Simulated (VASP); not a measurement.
# HfMg3 (P1) in VASP: single point with PBE

Aim: the single point of HfMg3 with PBE.

Program: VASP 6.6.1. These are calculated values, not measurements. Logs are shortened: lines on timing, memory, paths and dates and some standing lists are left out, and cuts for length are marked.

## Step 1: The cell of the first run

The typed cell holds 4 atoms: a = 3.129 Å, b = 5.242 Å, c = 5.990 Å, α = 89.50°, β = 90.55°, γ = 89.79°.

## Step 2: Single point, PBE (atoms moved at random and the cell strained at random)

Input file INCAR:

```
PREC = Accurate
ENCUT = 520
EDIFF = 1E-6
ISMEAR = 0
SIGMA = 0.1
LREAL = F
LASPH = T
NELM = 100
ALGO = Fast
ISIF = 2
LWAVE = F
LCHARG = F
GGA = PE
NBANDS = 16
```

Input file KPOINTS:

```
Automatic mesh
0
Gamma
  12 8 6
```

Input file POSCAR:

```
HfMg3
1.0
    3.1287905000      0.0058094093     -0.0151286700
    0.0097715002      5.2419517968      0.0228510603
   -0.0289675400      0.0260128509      5.9903714018
Mg Hf
3 1
Direct
    0.0156821452     -0.0049692268      0.6571667308
   -0.0272033166      0.4985243617      0.3290267551
    0.5041113991      0.4964553242      0.8497664116
    0.5074064673      0.0099895408      0.1640401025
```

Potentials or basis: VASP PAW PBE potentials, release 64 (Mg, Hf_pv).

Started as:

```console
cat potpaw_PBE.64/Mg/POTCAR potpaw_PBE.64/Hf_pv/POTCAR > POTCAR
mpirun -np 1 vasp_std > vasp.out
```

OUTCAR:

```text
PREC = Accurate
   ENCUT = 520
   EDIFF = 1E-6
   ISMEAR = 0
   LREAL = F
   LASPH = T
   NELM = 100
   ISIF = 2
   GGA = PE

 ion  position               nearest neighbor table
   1  0.016  0.995  0.657-   3 3.22   3 3.26   3 3.28   2 3.28   2 3.28   3 3.30   4 3.34   4 3.34
                             4 3.39   4 3.44
   2  0.973  0.499  0.329-   4 3.11   4 3.19   3 3.21   4 3.22   1 3.28   1 3.28   4 3.31   3 3.33
                             3 3.46   3 3.52
   3  0.504  0.496  0.850-   4 3.16   2 3.21   1 3.22   1 3.26   1 3.28   1 3.30   4 3.30   2 3.33
                             2 3.46   2 3.52
   4  0.507  0.010  0.164-   2 3.11   3 3.16   2 3.19   2 3.22   3 3.30   2 3.31   1 3.34   1 3.34
                             1 3.39   1 3.44

  LATTYP: Found a triclinic cell.
 ALAT       =     6.7315258852
 B/A-ratio  =     0.4648028578
 C/A-ratio  =     0.7787254777
 COS(alpha) =     0.0036996850
 COS(beta)  =     0.0094551493
 COS(gamma) =     0.4562039511

  Lattice vectors:

 A1 = (   3.0998229600,   0.0318222602,   5.9752427318)
 A2 = (   3.1287905000,   0.0058094093,  -0.0151286700)
 A3 = (   0.0097715002,   5.2419517968,   0.0228510603)

Analysis of symmetry for initial positions (statically):
=====================================================================
 Subroutine PRICEL returns:
 Original cell was already a primitive cell.

 Routine SETGRP: Setting up the symmetry group for a
 triclinic supercell.

 Subroutine GETGRP returns: Found  1 space group operations
 (whereof  1 operations were pure point group operations)
 out of a pool of  2 trial point group operations.

The static configuration has the point symmetry C_1 .

Analysis of symmetry for dynamics (positions and initial velocities):
=====================================================================
 Subroutine PRICEL returns:
 Original cell was already a primitive cell.

 Routine SETGRP: Setting up the symmetry group for a
 triclinic supercell.

 Subroutine GETGRP returns: Found  1 space group operations
 (whereof  1 operations were pure point group operations)
 out of a pool of  2 trial point group operations.

The dynamic configuration has the point symmetry C_1 .

 Subroutine INISYM returns: Found  1 space group operations
 (whereof  1 operations are pure point group operations),
 and found     1 'primitive' translations

----------------------------------------------------------------------------------------

                                     Primitive cell

  volume of cell :      98.2434

  direct lattice vectors                    reciprocal lattice vectors
     3.128790500  0.005809409 -0.015128670     0.319620928 -0.000602553  0.001548202
     0.009771500  5.241951797  0.022851060    -0.000358233  0.190772924 -0.000830153
    -0.028967540  0.026012851  5.990371402     0.000808568 -0.000729250  0.166941634

  length of vectors
     3.128832469  5.242010711  5.990497919     0.319625245  0.190775066  0.166945185

  position of ions in fractional coordinates (direct lattice)
     0.015682145  0.995030773  0.657166731
     0.972796683  0.498524362  0.329026755
     0.504111399  0.496455324  0.849766412
     0.507406467  0.009989541  0.164040103

  ion indices of the primitive-cell ions
   primitive index   ion index
                 1           1
                 2           2
                 3           3
                 4           4

----------------------------------------------------------------------------------------

 KPOINTS: Automatic mesh

Automatic generation of k-mesh.
 Grid dimensions read from file:
 generate k-points for:   12    8    6

 Generating k-lattice:

  Cartesian coordinates                     Fractional coordinates (reciprocal lattice)
     0.026635077 -0.000050213  0.000129017     0.083333333  0.000000000 -0.000000000
    -0.000044779  0.023846615 -0.000103769     0.000000000  0.125000000  0.000000000
     0.000134761 -0.000121542  0.027823606     0.000000000  0.000000000  0.166666667

  Length of vectors
     0.026635437  0.023846883  0.027824198

  Shift w.r.t. Gamma in fractional coordinates (k-lattice)
     0.000000000  0.000000000  0.000000000

 Subroutine IBZKPT returns following result:
 ===========================================

 Found    292 irreducible k-points:

 Following reciprocal coordinates:
            Coordinates               Weight
  0.000000  0.000000  0.000000      1.000000
  0.083333 -0.000000 -0.000000      2.000000
  0.166667  0.000000 -0.000000      2.000000
  0.250000 -0.000000  0.000000      2.000000
  0.333333 -0.000000 -0.000000      2.000000
  0.416667  0.000000 -0.000000      2.000000
[... 16 lines left out ...]
  0.250000  0.250000 -0.000000      2.000000
  0.333333  0.250000 -0.000000      2.000000
 [... further k-points ...]
   k-points           NKPTS =    292   k-points in BZ     NKDIM =    292   number of bands    NBANDS=     16
   number of dos      NEDOS =    301   number of ions     NIONS =      4
   total plane-waves  NPLWV =  46080
   dimension x,y,z NGX =    24 NGY =   40 NGZ =   48
   dimension x,y,z NGXF=    48 NGYF=   80 NGZF=   96
   ions per type =               3   1
   NGX,Y,Z   is equivalent  to a cutoff of  12.75, 12.69, 13.32 a.u.
   NGXF,Y,Z  is equivalent  to a cutoff of  25.50, 25.37, 26.64 a.u.
 SYSTEM =  unknown system
   PREC   = accura    normal or accurate (medium, high low for compatibility)
   ISTART =      0    job   : 0-new  1-cont  2-samecut
   ICHARG =      2    charge: 1-file 2-atom 10-const
   ISPIN  =      1    spin polarized calculation?
   LNONCOLLINEAR =      F non collinear calculations
   LSORBIT =      F    spin-orbit coupling
   LASPH  =      T    aspherical Exc in radial PAW
   ENCUT  =  520.0 eV  38.22 Ry    6.18 a.u.   5.82  9.75 11.14*2*pi/ulx,y,z
   NELM   =    100;   NELMIN=  2; NELMDL= -5     # of ELM steps
   EDIFF  = 0.1E-05   stopping-criterion for ELM
   LREAL  =      F    real-space projection
   EDIFFG = 0.1E-04   stopping-criterion for IOM
   NSW    =      0    number of steps for IOM
   IBRION =     -1    ionic relax: 0-MD 1-quasi-New 2-CG
   NFREE  =      0    steps in history (QN), initial steepest desc. (CG)
   ISIF   =      2    stress and relaxation
   ISYM   =      2    0-nonsym 1-usesym 2-fastsym
   POTIM  = 0.5000    time-step for ionic-motion
   TEBEG  =    0.0;   TEEND  =   0.0 temperature during run
   PSTRESS=    0.0 pullay stress
   NELECT =      16.0000    total number of electrons
   NUPDOWN=      -1.0000    fix difference up-down
   EMIN   =  10.00;   EMAX   =-10.00  energy-range for DOS
   EFERMI =   0.00;   METHOD = LEGACY
   ISMEAR =     0;   SIGMA  =   0.10  broadening in eV -4-tet -1-fermi 0-gaus
   EFERMI_NEDOS =   21; number of points for ismear=-14 and -15
   IALGO  =     68    algorithm
   IMIX   =      4    mixing-type and parameters
     AMIX     =   0.40;   BMIX     =  1.00
     AMIX_MAG =   1.60;   BMIX_MAG =  1.00
  volume/ion in A,a.u.               =      24.56       165.74
  Fermi-wavevector in a.u.,A,eV,Ry     =   0.894020  1.689452 10.874743  0.799271
  Thomas-Fermi vector in A             =   2.016171
   LORBIT       =      0    0 simple, 1 ext, 2 COOP (PROOUT), +10 PAW based schemes
   GGA     = PE    functional components
   LHFCALC =     F    Hartree Fock is set to
   AEXX    =    0.0000 exact exchange contribution
   IVDW    =     0    specifies the selected vdW correction
   LEPSILON=     F    determine dielectric tensor
   LRPA    =     F    only Hartree local field effects (RPA)
 non-spin polarized calculation
 RMM-DIIS sequential band-by-band and
 Gauss-broadening in eV      SIGMA  =   0.10
  energy-cutoff  :      520.00
  volume of cell :       98.24
 maximum number of plane-waves:      2667
   NGX = 11   NGY = 19   NGZ = 23

 number of electron      16.0000001 magnetization

 Free energy of the ion-electron system (eV)
  ---------------------------------------------------
  ext. energy  EPLUGINS =         0.00000000
  ---------------------------------------------------
  free energy    TOTEN  =       -13.62644545 eV

  energy without entropy =      -13.60941779  energy(sigma->0) =      -13.61793162

 E-fermi :   2.6242     XC(G=0):  -8.9459

 val. band max:        2.6233934017   @ k =  -0.3333  -0.2500   0.3333
 cond. band min:       2.6267124584   @ k =   0.2500  -0.1250   0.1667
 fundamental gap:      0.0033190567
 Fermi energy:         2.6241922380

 k-point     1 :       0.0000    0.0000    0.0000
  band No.  band energies     occupation
      1     -28.6013      2.00000
      2     -28.5523      2.00000
      3     -28.1453      2.00000
      4      -3.9685      2.00000
      5      -0.3302      2.00000
      6       0.5865      2.00000
[... 8 lines left out ...]
     15       6.4063      0.00000
     16       8.3953      0.00000

 k-point     2 :       0.0833   -0.0000   -0.0000
  band No.  band energies     occupation
      1     -28.5981      2.00000
      2     -28.5491      2.00000
      3     -28.1764      2.00000
      4      -3.8482      2.00000
      5      -0.2187      2.00000
      6       0.6669      2.00000
[... 8 lines left out ...]
     15       6.6319      0.00000
     16       8.4295      0.00000

 k-point     3 :       0.1667    0.0000   -0.0000
  band No.  band energies     occupation
      1     -28.5894      2.00000
      2     -28.5404      2.00000
      3     -28.2605      2.00000
      4      -3.4947      2.00000
      5       0.0975      2.00000
      6       0.8554      2.00000
[... 8 lines left out ...]
     15       7.0838      0.00000
     16       7.8534      0.00000
[... 362 lines left out ...]
 k-point    23 :       0.2500    0.2500   -0.0000
  band No.  band energies     occupation
      1     -28.5780      2.00000
      2     -28.5285      2.00000
      3     -28.3735      2.00000
      4      -2.5655      2.00000
      5       0.0278      2.00000
      6       1.1571      2.00000
[... 8 lines left out ...]
     15       7.1464      0.00000
     16       7.5412      0.00000

 k-point    24 :       0.3333    0.2500   -0.0000
  band No.  band energies     occupation
      1     -28.5660      2.00000
      2     -28.5170      2.00000
      3     -28.4840      2.00000
      4      -1.8185      2.00000
      5       0.5680      2.00000
      6       1.4503      2.00000
[... 8 lines left out ...]
     15       6.8074      0.00000
     16       7.3893      0.00000

 [... further k-points ...]

------------------------ aborting loop because EDIFF is reached ----------------------------------------

  FORCE on cell =-STRESS in cart. coord.  units (eV):
  Direction    XX          YY          ZZ          XY          YZ          ZX
  --------------------------------------------------------------------------------------
  -------------------------------------------------------------------------------------
  Total       -2.4257024     -2.4758229     -2.6842891      0.0088421     -0.1272435      0.3869279
  in kB      -39.5589507    -40.3763276    -43.7760448      0.1441997     -2.0751186      6.3101154
  external PRESSURE =     -41.2371077 kB  Pullay stress =       0.0000000 kB

 VOLUME and BASIS-vectors are now :
 -----------------------------------------------------------------------------
  energy-cutoff  :      520.00
  volume of cell :       98.24
      direct lattice vectors                 reciprocal lattice vectors
     3.128790500  0.005809409 -0.015128670     0.319620928 -0.000602553  0.001548202
     0.009771500  5.241951797  0.022851060    -0.000358233  0.190772924 -0.000830153
    -0.028967540  0.026012851  5.990371402     0.000808568 -0.000729250  0.166941634

 POSITION                                       TOTAL-FORCE (eV/Angst)
 -----------------------------------------------------------------------------------
      0.03975      5.23309      3.95917        -0.038659      0.061403     -0.014104
      3.03902      2.62745      1.96767         0.218010      0.128403      0.051619
      1.55749      2.62743      5.09413        -0.005467      0.088202      0.090831
      1.58291      0.05958      0.97521        -0.173885     -0.278009     -0.128345
 -----------------------------------------------------------------------------------
    total drift:                               -0.000154     -0.000155     -0.000123

  FREE ENERGIE OF THE ION-ELECTRON SYSTEM (eV)
  ---------------------------------------------------
  free  energy   TOTEN  =       -13.6264454502 eV

  energy  without entropy=      -13.6094177929  energy(sigma->0) =      -13.61793162
```

Wall time 4.6 min (1 thread of AMD EPYC 9R45 (Zen 5), shared host); peak memory 0.55 GiB.

Results:

```yaml
Free_energy: -13.6264 eV
Pressure: -4.1 GPa
Largest_force: 0.352 eV/Å
Band_gap_on_the_k_mesh: zero (bands 8 and 9 overlap by 1.35 eV)
```

Forces on the atoms (eV/Å):
```
Mg  -0.039  0.061 -0.014
Mg   0.218  0.128  0.052
Mg  -0.005  0.088  0.091
Hf  -0.174 -0.278 -0.128
```

Stress tensor (GPa, compression positive):
```
-3.96  0.01  0.63
 0.01 -4.04 -0.21
 0.63 -0.21 -4.38
```

Levels at points of the mesh, in eV from the Fermi level:
| k point | band 4 | band 5 | band 6 | band 7 | band 8 | band 9 | band 10 | band 11 | band 12 | band 13 |
| --- | --- | --- | --- | --- | --- | --- | --- | --- | --- | --- |
| (0.00, 0.00, 0.00) | -6.59 | -2.95 | -2.04 | -1.82 | -0.97 | -0.18 | 0.28 | 3.05 | 3.44 | 3.47 |
| (0.50, 0.00, 0.00) | -3.02 | -2.39 | -1.20 | -0.91 | -0.41 | 1.25 | 1.68 | 1.91 | 2.72 | 2.91 |
| (0.00, 0.50, 0.00) | -5.23 | -5.00 | -1.89 | -1.84 | -1.10 | -0.57 | 0.21 | 2.83 | 3.29 | 3.51 |
| (0.50, 0.50, 0.00) | -2.39 | -1.75 | -1.24 | -1.02 | -0.67 | 0.51 | 0.70 | 1.11 | 2.48 | 2.69 |
| (0.00, 0.00, 0.50) | -5.66 | -5.26 | -1.62 | -1.26 | -0.34 | 0.26 | 0.34 | 2.84 | 3.07 | 3.44 |
| (0.50, 0.00, 0.50) | -2.40 | -2.22 | -1.52 | -1.16 | -0.81 | 0.86 | 0.93 | 1.03 | 3.15 | 3.74 |
| (0.00, 0.50, 0.50) | -4.29 | -4.22 | -3.92 | -3.84 | -0.28 | 0.41 | 1.08 | 3.30 | 3.47 | 3.80 |
| (0.50, 0.50, 0.50) | -2.01 | -1.69 | -0.78 | -0.59 | -0.56 | -0.40 | -0.23 | 0.48 | 1.54 | 2.86 |

Caveat: the cell differs from its parent crystal (atoms moved at random and the cell strained at random); the cell stands under tension; spin-orbit coupling is left out, which moves the levels of the heavy elements.
